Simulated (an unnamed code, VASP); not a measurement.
## One calculation of Cd3SeS2, two programs

```
Cd Se S
1.0
     0.00305   -0.00042   -6.92420
     0.00161    7.37920    0.00044
     6.38513   -3.68815   -0.00299
Cd Se S
6 2 4
Direct
  0.87024 0.16615 0.65631
  0.37055 0.83422 0.34377
  0.38630 0.17806 0.00039
  0.88645 0.82193 0.00013
  0.87061 0.50978 0.34372
  0.37051 0.49000 0.65599
  0.99937 0.16916 0.99994
  0.49937 0.83047 0.99970
  0.49901 0.16710 0.66326
  0.99918 0.83301 0.33695
  0.49922 0.50407 0.33668
  0.99921 0.49605 0.66315
```

Change from the starting cell: cell x1, atoms moved at random (sigma 0.05 Å) and cell strained at random (1.5 %), then relaxed without symmetry.

Alike in both runs: functional PBE; k mesh 2 × 2 × 2; occupations gaussian, width 0.1 eV; no spin polarisation.

The unnamed code relaxed the structure, and its values are those at the end. VASP's run is a single point on that final structure, the one shown.

```csv
,VASP,unnamed code
version,VASP 6.6.1,unnamed code
potentials or method,"VASP PAW PBE potentials, release 64 (Cd, Se, S)","scalar-relativistic, plane waves, PAW"
plane-wave cutoff (eV),520,420
valence electrons in the cell,108,176
```

The unnamed code gave:

| Item | Value |
| --- | --- |
| gap on the k mesh at the Fermi level (eV) | 0.91 |
| least direct gap on the mesh (eV) | 0.91 |
| pressure (GPa) | 0.0 |
| rms of the force components (eV/Å) | 0.005 |

Question: Estimate VASP's values.

Answer: gap on the k mesh at the Fermi level (eV): 0.91; least direct gap on the mesh (eV): 0.91; pressure (GPa): 0.3; rms of the force components (eV/Å): 0.006.

The functional is the same, so the differences come from potentials, cutoffs and numerics. VASP's potentials hold 108 valence electrons a cell and the unnamed code's 176, so a difference there can come from the potentials and not from the codes.

The k mesh is coarse, so the values compare programs but aren't converged.

How long it took:

|  | unnamed code | VASP |
| --- | --- | --- |
| wall time | 53 s | not given |
| run on | 1 thread | 1 core |
| processor | Arm Neoverse V2 | AMD EPYC 9R45 (Zen 5) |
| launch command | `dft run input.yaml --threads 1 --pin off --max-ram 2560MiB --backend cpu --events-out ev --progress --plain --runs-dir out` | `mpirun -np 1 vasp_std > vasp.out` |

Each time is that of a single run on a shared host, so it is rough. The unnamed code's time covers its whole relaxation, of 4 steps. The unnamed code was a development build.
